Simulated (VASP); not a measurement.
A run of VASP 6.6.1:

Contents of POSCAR:

```
S
1.0
   10.5000000000      0.0000000000      0.0000000000
    0.0000000000     11.0000000000      0.0000000000
    0.0000000000      0.0000000000     11.5000000000
S
1
Direct
    0.5000000000      0.5045454500      0.5000000000
```

INCAR.step1

```
PREC     = Accurate       # precision mode
ENCUT    = 400            # plane-wave cutoff, eV
EDIFF    = 1E-5           # SCF threshold, eV
ISMEAR   = 0              # smearing method
SIGMA    = 0.005          # smearing width, eV
LREAL    = F              # projectors in reciprocal space
LASPH    = T              # aspherical terms in the spheres
NELM     = 200            # most SCF steps
ALGO     = Normal         # electronic algorithm
ISIF     = 2              # what is computed and relaxed
LWAVE    = T              # write WAVECAR
ISPIN    = 2              # spin polarisation
MAGMOM   = 2.1            # initial moments
LORBIT   = 11             # projections on sites
GGA      = PE             # functional
NBANDS   = 13             # bands
GGA_COMPAT= F            
NELMDL   = -8
```

Contents of INCAR.step2:

```
PREC     = Accurate       # precision mode
ENCUT    = 400            # plane-wave cutoff, eV
EDIFF    = 1E-6           # SCF threshold, eV
ISMEAR   = 0              # smearing method
SIGMA    = 0.005          # smearing width, eV
LREAL    = F              # projectors in reciprocal space
LASPH    = T              # aspherical terms in the spheres
NELM     = 200            # most SCF steps
ALGO     = Normal         # electronic algorithm
ISIF     = 2              # what is computed and relaxed
LWAVE    = F              # write WAVECAR
LCHARG   = T              # write CHGCAR
ISPIN    = 2              # spin polarisation
MAGMOM   = 2.1            # initial moments
LORBIT   = 11             # projections on sites
GGA      = PE             # functional
LHFCALC  = T              # exact exchange
HFSCREEN = 0.2079         # screening, 1/A
PRECFOCK = Normal       
IVDW     = 12             # dispersion correction
LELF     = T              # ELF
LVHAR    = T            
ISTART   = 1            
VDW_S6   = 1.0          
VDW_S8   = 2.31         
VDW_A1   = 0.383        
VDW_A2   = 5.685        
NBANDS   = 13             # bands
GGA_COMPAT= F
```

Contents of KPOINTS:

```
Automatic mesh
0
Gamma
  1 1 1
```

Potentials or basis: VASP PAW PBE potentials, release 64 (S).

Command:

```bash
$ cat potpaw_PBE.64/S/POTCAR > POTCAR
$ cp INCAR.step1 INCAR
$ mpirun -np 1 vasp_gam > vasp.out
$ cp INCAR.step2 INCAR
$ mpirun -np 1 vasp_gam > vasp.out
```

Hardware: 1 thread of Intel(R) Xeon(R) 6975P-C (Granite Rapids), on a shared host.

Task: How long does it take, and how much memory?

Result: Wall time 6.7 min on 1 thread of Intel(R) Xeon(R) 6975P-C (Granite Rapids) (shared host), peak memory 1.1 GiB. Counts: k points 1.
